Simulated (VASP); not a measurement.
# InSe (R3m) in VASP: further runs

Runs on InSe. Level: PBE. Tasks: single point, relaxation of cell and atoms.

Program: VASP 6.6.1. These are calculated values, not measurements. Logs are shortened: lines on timing, memory, paths and dates and some standing lists are left out, and cuts for length are marked.

**Experimental background.**

From “The Interaction of Hydrogen with the van der Waals Crystal γ-InSe”, 2020, pmc:7321205, for a bulk crystal of InSe at 300 K: band gap 1.25 eV.

The runs below are set against these values where they give the same quantity.

### 1 The cell of the first run

It takes space group R3m (No. 160, trigonal). The conventional cell has a = 4.087 Å, b = 4.087 Å, c = 27.301 Å, α = 90.00°, β = 90.00°, γ = 120.00°. In (site symmetry 3m) has 3 Se at 2.68 Å and 1 In at 2.82 Å within 3.5 Å. In (site symmetry 3m) has 3 Se at 2.68 Å and 1 In at 2.82 Å within 3.5 Å. Within 3.5 Å of Se (site symmetry 3m) lie 3 In at 2.68 Å. Se (site symmetry 3m) has 3 In at 2.68 Å within 3.5 Å.

### 2 Single point, PBE

Input file INCAR:

```
ALGO = Normal ; EDIFF = 1E-7
ENCUT = 520 ; GGA = PE
ISIF = 2 ; ISMEAR = 0
LASPH = T ; LCHARG = T
LELF = T ; LREAL = F
LVHAR = T ; LWAVE = F
NBANDS = 27 ; NELM = 100
PREC = Accurate ; SIGMA = 0.05
```

Input file KPOINTS:

```
k-points
0
Gamma
  6 6 6
```

Input file POSCAR:

```
InSe
1.0
    2.0433749656      1.1797430864      9.1002300752
   -2.0433749656      1.1797430864      9.1002300752
    0.0000000000     -2.3594861729      9.1002300752
In Se
2 2
Direct
    0.0044459394      0.0044459394      0.0044459394
    0.1077354656      0.1077354656      0.1077354656
    0.6245483541      0.6245483541      0.6245483541
    0.8209702408      0.8209702408      0.8209702408
```

Potentials or basis: VASP PAW PBE potentials, release 64 (In_d, Se).

Launch:

```bash
$ cat potpaw_PBE.64/In_d/POTCAR potpaw_PBE.64/Se/POTCAR > POTCAR
$ mpirun -np 1 vasp_std > vasp.out
```

OUTCAR:

```text
EDIFF = 1E-7
   ENCUT = 520
   GGA = PE
   ISIF = 2
   ISMEAR = 0
   LASPH = T
   LREAL = F
   NELM = 100
   PREC = Accurate

 ion  position               nearest neighbor table
   1  0.004  0.004  0.004-   3 2.68   3 2.68   3 2.68   2 2.82
   2  0.108  0.108  0.108-   4 2.68   4 2.68   4 2.68   1 2.82
   3  0.625  0.625  0.625-   1 2.68   1 2.68   1 2.68
   4  0.821  0.821  0.821-   2 2.68   2 2.68   2 2.68

  LATTYP: Found a trigonal (rhomboedric) cell.
 ALAT       =     9.4011362303
 COS(alpha) =     0.9055144402

  Lattice vectors:

 A1 = (   2.0433749656,   1.1797430864,   9.1002300752)
 A2 = (  -2.0433749656,   1.1797430864,   9.1002300752)
 A3 = (   0.0000000000,  -2.3594861729,   9.1002300752)

Analysis of symmetry for initial positions (statically):
=====================================================================
 Subroutine PRICEL returns:
 Original cell was already a primitive cell.

 Routine SETGRP: Setting up the symmetry group for a
 trigonal (rhombohedral) supercell.

 Subroutine GETGRP returns: Found  6 space group operations
 (whereof  6 operations were pure point group operations)
 out of a pool of 12 trial point group operations.

The static configuration has the point symmetry C_3v.

Analysis of symmetry for dynamics (positions and initial velocities):
=====================================================================
 Subroutine PRICEL returns:
 Original cell was already a primitive cell.

 Routine SETGRP: Setting up the symmetry group for a
 trigonal (rhombohedral) supercell.

 Subroutine GETGRP returns: Found  6 space group operations
 (whereof  6 operations were pure point group operations)
 out of a pool of 12 trial point group operations.

The dynamic configuration has the point symmetry C_3v.

 Subroutine INISYM returns: Found  6 space group operations
 (whereof  6 operations are pure point group operations),
 and found     1 'primitive' translations

----------------------------------------------------------------------------------------

                                     Primitive cell

  volume of cell :     131.6252

  direct lattice vectors                    reciprocal lattice vectors
     2.043374966  1.179743086  9.100230075     0.244693220  0.141273696  0.036629111
    -2.043374966  1.179743086  9.100230075    -0.244693220  0.141273696  0.036629111
     0.000000000 -2.359486173  9.100230075     0.000000000 -0.282547393  0.036629111

  length of vectors
     9.401136230  9.401136230  9.401136230     0.284911777  0.284911777  0.284911778

  position of ions in fractional coordinates (direct lattice)
     0.004445939  0.004445939  0.004445939
     0.107735466  0.107735466  0.107735466
     0.624548354  0.624548354  0.624548354
     0.820970241  0.820970241  0.820970241

  ion indices of the primitive-cell ions
   primitive index   ion index
                 1           1
                 2           2
                 3           3
                 4           4

----------------------------------------------------------------------------------------

 KPOINTS: k-points

Automatic generation of k-mesh.
 Grid dimensions read from file:
 generate k-points for:    6    6    6

 Generating k-lattice:

  Cartesian coordinates                     Fractional coordinates (reciprocal lattice)
     0.040782203  0.023545616  0.006104852     0.166666667  0.000000000 -0.000000000
    -0.040782203  0.023545616  0.006104852     0.000000000  0.166666667 -0.000000000
     0.000000000 -0.047091232  0.006104852     0.000000000  0.000000000  0.166666667

  Length of vectors
     0.047485296  0.047485296  0.047485296

  Shift w.r.t. Gamma in fractional coordinates (k-lattice)
     0.000000000  0.000000000  0.000000000

 Subroutine IBZKPT returns following result:
 ===========================================

 Found     32 irreducible k-points:

 Following reciprocal coordinates:
            Coordinates               Weight
  0.000000  0.000000  0.000000      1.000000
  0.166667  0.000000  0.000000      6.000000
  0.333333 -0.000000  0.000000      6.000000
  0.500000 -0.000000 -0.000000      3.000000
  0.166667  0.166667  0.000000      6.000000
  0.333333  0.166667 -0.000000     12.000000
[... 16 lines left out ...]
  0.500000  0.500000  0.166667      6.000000
 -0.333333  0.500000  0.166667     12.000000
 [... further k-points ...]
   k-points           NKPTS =     32   k-points in BZ     NKDIM =     32   number of bands    NBANDS=     27
   number of dos      NEDOS =    301   number of ions     NIONS =      4
   total plane-waves  NPLWV = 343000
   dimension x,y,z NGX =    70 NGY =   70 NGZ =   70
   dimension x,y,z NGXF=   140 NGYF=  140 NGZF=  140
   ions per type =               2   2
   NGX,Y,Z   is equivalent  to a cutoff of  12.38, 12.38, 12.38 a.u.
   NGXF,Y,Z  is equivalent  to a cutoff of  24.76, 24.76, 24.76 a.u.
 SYSTEM =  unknown system
   PREC   = accura    normal or accurate (medium, high low for compatibility)
[... 31 lines left out ...]
  Thomas-Fermi vector in A             =   2.218020
   LORBIT       =      0    0 simple, 1 ext, 2 COOP (PROOUT), +10 PAW based schemes
   GGA     = PE    functional components
   LHFCALC =     F    Hartree Fock is set to
   AEXX    =    0.0000 exact exchange contribution
   IVDW    =     0    specifies the selected vdW correction
   LEPSILON=     F    determine dielectric tensor
   LRPA    =     F    only Hartree local field effects (RPA)
 non-spin polarized calculation
 Gauss-broadening in eV      SIGMA  =   0.05
  energy-cutoff  :      520.00
  volume of cell :      131.63
 maximum number of plane-waves:      3585
 NGX is ok and might be reduce to    70

 number of electron      37.9999999 magnetization

 Free energy of the ion-electron system (eV)
  ---------------------------------------------------
  ext. energy  EPLUGINS =         0.00000000
  ---------------------------------------------------
  free energy    TOTEN  =       -14.21847296 eV

  energy without entropy =      -14.21847296  energy(sigma->0) =      -14.21847296

 E-fermi :   3.0219     XC(G=0):  -8.2875

 val. band max:        2.7850083133   @ k =   0.5000   0.5000   0.5000
 cond. band min:       3.4259192958   @ k =   0.5000   0.5000   0.5000
 fundamental gap:      0.6409109825
 Fermi energy:         3.0218870511

 k-point     1 :       0.0000    0.0000    0.0000
  band No.  band energies     occupation
      1     -11.6885      2.00000
      2     -11.5147      2.00000
      3     -11.5147      2.00000
      4     -11.4380      2.00000
      5     -11.4380      2.00000
      6     -11.4305      2.00000
[... 19 lines left out ...]
     26       8.5202      0.00000
     27       9.6493      0.00000

 k-point     2 :       0.1667    0.0000    0.0000
  band No.  band energies     occupation
      1     -11.6898      2.00000
      2     -11.5817      2.00000
      3     -11.5161      2.00000
      4     -11.5118      2.00000
      5     -11.4364      2.00000
      6     -11.4220      2.00000
[... 19 lines left out ...]
     26       8.9663      0.00000
     27       9.3972      0.00000

 k-point     3 :       0.3333   -0.0000    0.0000
  band No.  band energies     occupation
      1     -11.7411      2.00000
      2     -11.6351      2.00000
      3     -11.6329      2.00000
      4     -11.5110      2.00000
      5     -11.4479      2.00000
      6     -11.3901      2.00000
[... 19 lines left out ...]
     26       9.5350      0.00000
     27      10.2467      0.00000

 k-point     4 :       0.5000   -0.0000   -0.0000
  band No.  band energies     occupation
      1     -11.7822      2.00000
      2     -11.6834      2.00000
      3     -11.6332      2.00000
      4     -11.5121      2.00000
      5     -11.4535      2.00000
      6     -11.3744      2.00000
[... 19 lines left out ...]
     26       9.5468      0.00000
     27      10.1519      0.00000
[... 516 lines left out ...]
      4     -11.5211      2.00000
      5     -11.4426      2.00000
      6     -11.3862      2.00000
[... 19 lines left out ...]
     26       9.9260      0.00000
     27      10.4161      0.00000

 k-point    23 :       0.5000    0.5000    0.1667
  band No.  band energies     occupation
      1     -11.7394      2.00000
      2     -11.6373      2.00000
      3     -11.6323      2.00000
      4     -11.5111      2.00000
      5     -11.4479      2.00000
      6     -11.3901      2.00000
[... 19 lines left out ...]
     26       9.7529      0.00000
     27      10.1212      0.00000

 k-point    24 :      -0.3333    0.5000    0.1667
  band No.  band energies     occupation
      1     -11.7704      2.00000
      2     -11.6781      2.00000
      3     -11.6338      2.00000
      4     -11.5211      2.00000
      5     -11.4426      2.00000
      6     -11.3862      2.00000
[... 19 lines left out ...]
     26      10.0018      0.00000
     27      10.3193      0.00000

 [... further k-points ...]

------------------------ aborting loop because EDIFF is reached ----------------------------------------

  FORCE on cell =-STRESS in cart. coord.  units (eV):
  Direction    XX          YY          ZZ          XY          YZ          ZX
  --------------------------------------------------------------------------------------
  -------------------------------------------------------------------------------------
  Total        0.1062300      0.1062300      0.1656546      0.0000000     -0.0000000     -0.0000000
  in kB        1.2930602      1.2930602      2.0163915      0.0000000     -0.0000000     -0.0000000
  external PRESSURE =       1.5341706 kB  Pullay stress =       0.0000000 kB

 VOLUME and BASIS-vectors are now :
 -----------------------------------------------------------------------------
  energy-cutoff  :      520.00
  volume of cell :      131.63
      direct lattice vectors                 reciprocal lattice vectors
     2.043374966  1.179743086  9.100230075     0.244693220  0.141273696  0.036629111
    -2.043374966  1.179743086  9.100230075    -0.244693220  0.141273696  0.036629111
     0.000000000 -2.359486173  9.100230075     0.000000000 -0.282547393  0.036629111

 POSITION                                       TOTAL-FORCE (eV/Angst)
 -----------------------------------------------------------------------------------
      0.00000     -0.00000      0.12138         0.000000      0.000000     -0.002748
      0.00000     -0.00000      2.94125         0.000000     -0.000000      0.002580
      0.00000     -0.00000     17.05060         0.000000      0.000000     -0.019919
      0.00000     -0.00000     22.41305         0.000000     -0.000000      0.020086
 -----------------------------------------------------------------------------------
    total drift:                                0.000000      0.000000      0.000298

  FREE ENERGIE OF THE ION-ELECTRON SYSTEM (eV)
  ---------------------------------------------------
  free  energy   TOTEN  =       -14.2184729617 eV

  energy  without entropy=      -14.2184729617  energy(sigma->0) =      -14.21847296
```

It took 5.2 min on 1 thread of Intel Xeon 6975P-C (Granite Rapids), shared host; peak memory 0.7 GiB.

What came out:

* Free energy: -14.2185 eV
* Pressure: 0.2 GPa
* Largest force: 0.020 eV/Å
* Band gap on the k mesh: 0.64 eV

Forces on the atoms (eV/Å):
```
In   0.000  0.000 -0.003
In   0.000  0.000  0.003
Se   0.000  0.000 -0.020
Se   0.000  0.000  0.020
```

Levels at points of the mesh, in eV from the valence-band top:
| k point | band 17 | band 18 | band 19 | band 20 | band 21 | band 22 |
| --- | --- | --- | --- | --- | --- | --- |
| (0.00, 0.00, 0.00) | -0.97 | -0.97 | -0.91 | 1.42 | 2.18 | 4.45 |
| (0.50, 0.00, 0.00) | -1.90 | -1.89 | -1.37 | 1.62 | 1.97 | 3.88 |
| (0.50, 0.50, 0.00) | -2.05 | -1.80 | -1.26 | 1.57 | 2.02 | 3.64 |
| (0.50, 0.50, 0.50) | -0.93 | -0.93 | 0.00 | 0.64 | 2.23 | 4.43 |

Caveat: spin-orbit coupling is left out, which moves the levels of the heavy elements.

### 3 Relaxation of cell and atoms, PBE

This run uses another cell than the first one, of 29.10 Å³/atom.

Input file INCAR:

```
PREC = Accurate
ENCUT = 600
EDIFF = 1E-6
ISMEAR = 0
SIGMA = 0.05
LREAL = False
LASPH = True
NELM = 100
ALGO = Normal
ISIF = 3
LWAVE = False
LCHARG = False
GGA = PE
IBRION = 2
NSW = 80
EDIFFG = -0.03
```

Input file KPOINTS:

```
Automatic mesh
0
Gamma
  6 6 6
```

Input file POSCAR:

```
InSe
1.0
    2.0066442162      1.1585365784      8.3443003359
   -2.0066442162      1.1585365784      8.3443003359
    0.0000000000     -2.3170731568      8.3443003359
In Se
2 2
Direct
    0.0000000000      0.0000000000      0.0000000000
    0.1122000000      0.1122000000      0.1122000000
    0.6155000000      0.6155000000      0.6155000000
    0.8300000000      0.8300000000      0.8300000000
```

Potentials or basis: VASP PAW PBE potentials, release 64 (In_d, Se).

Launch:

```bash
$ cat potpaw_PBE.64/In_d/POTCAR potpaw_PBE.64/Se/POTCAR > POTCAR
$ mpirun -np 1 vasp_std > vasp.out
```

Run time: 51 min. Hardware: 1 thread of Intel Xeon 6975P-C (Granite Rapids), shared host; peak memory 0.84 GiB.

Results (log left out):

| Quantity | Value |
| --- | --- |
| Free energy | -14.2166 eV |
| Relaxed volume | 32.90 Å³/atom |
| Relaxed cell | a = 9.374 Å, b = 9.374 Å, c = 9.374 Å, α = 25.22°, β = 25.22°, γ = 25.22° |
| Space group after relaxing (to 0.1 Å) | R3m (No. 160) |
| Energy gained by relaxing | 19.8 meV/atom |
| Ionic steps | 21 |
| Pressure after relaxing | 0.0 GPa |
| Largest force after relaxing | 0.015 eV/Å |
| Band gap on the k mesh | 0.60 eV |

Forces in eV/Å, atoms in the order of the input:
```
In   0.000  0.000  0.002
In   0.000  0.000 -0.015
Se   0.000  0.000  0.002
Se   0.000  0.000  0.011
```

Stress tensor (GPa, compression positive):
```
0.01 0.00 0.00
0.00 0.01 0.00
0.00 0.00 0.08
```

Step by step:
```csv
step,energy change (eV),largest force (eV/Å),pressure (GPa),volume (Å³)
1,0.0000,0.1921,2.41,116.39
2,-0.0324,0.3965,-0.77,123.91
3,-0.0395,0.2539,0.08,121.57
4,-0.0455,0.1954,0.04,122.32
5,-0.0500,0.1281,-0.02,123.43
6,-0.0504,0.1801,-0.04,123.85
7,-0.0543,0.1055,-0.04,124.20
8,-0.0562,0.0438,-0.01,124.61
9,-0.0601,0.0368,0.09,124.84
10,-0.0677,0.0965,0.41,125.52
11,-0.0647,0.2197,1.18,126.79
12,-0.0693,0.1458,0.74,126.07
13,-0.0706,0.1328,0.67,126.42
14,-0.0739,0.0962,0.48,127.46
15,-0.0774,0.0294,0.15,129.55
16,-0.0777,0.0628,0.02,130.37
17,-0.0779,0.0586,0.01,130.48
18,-0.0785,0.0461,-0.01,130.82
19,-0.0790,0.0394,-0.05,131.49
20,-0.0790,0.0425,-0.05,131.62
21,-0.0791,0.0148,0.03,131.60
```

Final structure:
```yaml
crystal:
  lattice:
    - [2.04641, 1.18150, 9.07165]
    - [-2.04641, 1.18150, 9.07165]
    - [0.00000, -2.36299, 9.07165]
  atoms:
    - { symbol: In, position: [0.00420, 0.00420, 0.00420] }
    - { symbol: In, position: [0.10802, 0.10802, 0.10802] }
    - { symbol: Se, position: [0.62415, 0.62415, 0.62415] }
    - { symbol: Se, position: [0.82132, 0.82132, 0.82132] }
```

Levels at points of the mesh, in eV from the valence-band top:
```
           k point  band 15  band 16  band 17  band 18  band 19  band 20  band 21  band 22  band 23
(0.00, 0.00, 0.00)    -1.02    -1.02    -1.00    -1.00    -0.93     1.40     2.15     4.43     4.43
(0.50, 0.00, 0.00)    -2.94    -1.99    -1.91    -1.91    -1.38     1.59     1.95     3.86     4.08
(0.50, 0.50, 0.00)    -2.83    -2.09    -2.07    -1.82    -1.26     1.54     2.01     3.62     3.96
(0.50, 0.50, 0.50)    -1.07    -1.07    -0.95    -0.95     0.00     0.60     2.20     4.40     4.40
```

Caveat: spin-orbit coupling is left out, which moves the levels of the heavy elements. A k mesh can miss the band edges.

### 4 Single point, PBE

This run uses another cell than the first one, of 30.81 Å³/atom.

Input file INCAR:

```
PREC = Accurate ; ENCUT = 520
EDIFF = 1E-6 ; ISMEAR = 0
SIGMA = 0.05 ; LREAL = False
LASPH = True ; NELM = 100
ALGO = Normal ; ISIF = 2
LWAVE = False ; LCHARG = False
GGA = PE ; NBANDS = 27
```

Input file KPOINTS:

```
regular mesh
0
Gamma
  10 10 10
```

Input file POSCAR:

```
InSe
1.0
    2.0218394263      1.1673095370      8.7016546862
   -2.0218394263      1.1673095370      8.7016546862
    0.0000000000     -2.3346190740      8.7016546862
In Se
2 2
Direct
    0.0024918767      0.0024918767      0.0024918767
    0.1096888656      0.1096888656      0.1096888656
    0.6209374285      0.6209374285      0.6209374285
    0.8245818291      0.8245818291      0.8245818291
```

Launch:

```bash
$ cat potpaw_PBE.64/In_d/POTCAR potpaw_PBE.64/Se/POTCAR > POTCAR
$ mpirun -np 1 vasp_std > vasp.out
```

Run time: 17 min. Hardware: 1 thread of Intel Xeon 6975P-C (Granite Rapids), shared host; peak memory 0.84 GiB.

Results (log left out):

* Free energy: -14.1946 eV
* Pressure: 1.7 GPa
* Largest force: 0.226 eV/Å
* Band gap on the k mesh: 0.51 eV

Forces on the atoms (eV/Å):
```
In   0.000  0.000  0.137
In   0.000  0.000 -0.136
Se   0.000  0.000 -0.226
Se   0.000  0.000  0.225
```

Stress tensor (GPa, compression positive):
```
1.69 0.00 0.00
0.00 1.69 0.00
0.00 0.00 1.58
```

Levels at points of the mesh, in eV from the valence-band top:
| k point | band 15 | band 16 | band 17 | band 18 | band 19 | band 20 | band 21 | band 22 | band 23 | band 24 |
| --- | --- | --- | --- | --- | --- | --- | --- | --- | --- | --- |
| (0.00, 0.00, 0.00) | -1.23 | -1.18 | -1.18 | -1.16 | -1.16 | 1.51 | 2.10 | 4.37 | 4.37 | 5.55 |
| (0.50, 0.00, 0.00) | -3.23 | -2.17 | -2.15 | -2.14 | -1.56 | 1.40 | 1.96 | 3.77 | 4.03 | 4.78 |
| (0.50, 0.50, 0.00) | -3.06 | -2.38 | -2.32 | -1.99 | -1.41 | 1.39 | 1.97 | 3.47 | 3.80 | 4.51 |
| (0.50, 0.50, 0.50) | -1.25 | -1.25 | -1.09 | -1.09 | 0.00 | 0.51 | 2.14 | 4.32 | 4.32 | 5.63 |

Caveat: spin-orbit coupling is left out, which moves the levels of the heavy elements. As with any semilocal functional, this PBE gap is likely too small.

### 5 Overview

| task | cell | k mesh | cutoff (eV) | gap on the mesh (eV) | pressure (GPa) | largest force (eV/Å) |
| --- | --- | --- | --- | --- | --- | --- |
| single point | a = 9.401 Å, angles 25.1°, 4 atoms, atomic positions A | 6 × 6 × 6 | 520 | 0.64 | 0.2 | 0.02 |
| relaxation of cell and atoms | relaxed from a = 8.660 Å, angles 26.8°, 4 atoms, atomic positions B | 6 × 6 × 6 | 600 | 0.60 | 0.0 | 0.01 |
| single point | a = 9.009 Å, angles 25.9°, 4 atoms, atomic positions C | 10 × 10 × 10 | 520 | 0.51 | 1.7 | 0.23 |

Alike in all rows: level PBE; potentials or basis VASP PAW PBE potentials, release 64 (In_d, Se); no spin polarisation; smearing gaussian 0.05 eV.

Caveats: spin-orbit coupling is left out, which moves the levels of the heavy elements.

Total energies depend on the potentials used, so only differences within one code and one set of settings carry meaning.

### 6 Comparison with measurements

Step 2. Measured gap of InSe: 1.25 eV (300 K; “The Interaction of Hydrogen with the van der Waals Crystal γ-InSe”, 2020, pmc:7321205). This calculation gives 0.64 eV (-0.61 eV). Spin-orbit coupling on In, Se is left out. The value is that of PBE on a finite k mesh, which can miss the band edges, without temperature or zero-point motion. Semilocal functionals fall short of measured gaps as a rule.
